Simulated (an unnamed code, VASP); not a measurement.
One calculation of KF, two programs

The input POSCAR:

```
KF
1.0
    3.1788706815      0.0000000000      0.0000000000
    0.0000000000      3.1788706815      0.0000000000
    0.0000000000      0.0000000000      3.1788706815
K F
1 1
Direct
    0.0000000000      0.0000000000      0.0000000000
    0.5000000000      0.5000000000      0.5000000000
```

Contents of INCAR.step1:

```
SYSTEM = KF
PREC = Accurate ; ENCUT = 520
EDIFF = 1E-5 ; ISMEAR = 0
SIGMA = 0.01 ; LREAL = .FALSE.
LASPH = .TRUE. ; NELM = 80
ALGO = Normal ; ISIF = 2
LWAVE = .TRUE. ; LCHARG = .FALSE.
NBANDS = 15 ; GGA = PE
```

Contents of INCAR.step2:

```
SYSTEM = KF
PREC = Accurate ; ENCUT = 520
EDIFF = 1E-7 ; ISMEAR = 0
SIGMA = 0.01 ; LREAL = .FALSE.
LASPH = .TRUE. ; NELM = 80
ALGO = Normal ; ISIF = 2
LWAVE = .FALSE. ; LCHARG = .FALSE.
GGA = PE ; LHFCALC = .TRUE.
AEXX = 0.3 ; HFSCREEN = 0.5
PRECFOCK = Normal ; NBANDS = 15
ISTART = 1
```

The input KPOINTS:

```
Automatic mesh
0
G
  4 4 4
  0 0 0
```

Input for the unnamed code:

```yaml
crystal:
  lattice:
    - [3.1788706815, 0.0, 0.0]
    - [0.0, 3.1788706815, 0.0]
    - [0.0, 0.0, 3.1788706815]
  atoms:
    - { symbol: K, position: [0.0, 0.0, 0.0] }
    - { symbol: F, position: [0.5, 0.5, 0.5] }
kpoints:
  mp_grid: { grid: [4, 4, 4] }
hamiltonian:
  xc: { exchange: pbe, correlation: pbe, exx: { coeff: 0.3, omega: 0.5 } }
scf:
  occupations: { method: fixed }
  n_extra_bands: 4
output:
  forces: true
  stress: true
  eigenvalues: true
```

Alike in both runs: task single point; functional PBE-based screened hybrid with a share of 0.3 of exact exchange and HFSCREEN = 0.5; k mesh 4 × 4 × 4; no spin polarisation.

```csv
,VASP,unnamed code
version,VASP 6.6.1,unnamed code
potentials or method,"VASP PAW PBE potentials, release 64 (K_sv, F)",plane waves
plane-wave cutoff (eV),520,420
occupations,"gaussian, width 0.01 eV",fixed
valence electrons in the cell,16,16
```

VASP gave:

| Item | Value |
| --- | --- |
| gap on the k mesh at the Fermi level (eV) | 8.40 |
| pressure (GPa) | 1.5 |

Problem. Which values does the unnamed code return?

Solution. gap on the k mesh at the Fermi level (eV): 8.42; pressure (GPa): 1.4.

VASP's potentials were made for PBE, not for PBE-based screened hybrid. The unnamed code's warnings: stress exchange threshold loose, stress scf threshold loose.

The k mesh is coarse, so the values compare programs but aren't converged.

Time and hardware:

|  | unnamed code | VASP |
| --- | --- | --- |
| wall time | 2.5 s | not given |
| run on | 4 threads | 1 core |
| processor | not recorded | AMD EPYC 7R13 (Zen 3) |
| launch command | `dft run input.yaml --threads 4 --pin off --max-ram 3686MiB --backend cpu --events-out ev --progress --plain --runs-dir out` | `mpirun -np 1 vasp_std > vasp.out` |

Each time is that of a single run on a shared host, so it is rough. A time includes anything else that the run computed. The unnamed code was a development build. These times show the scale of the cost.
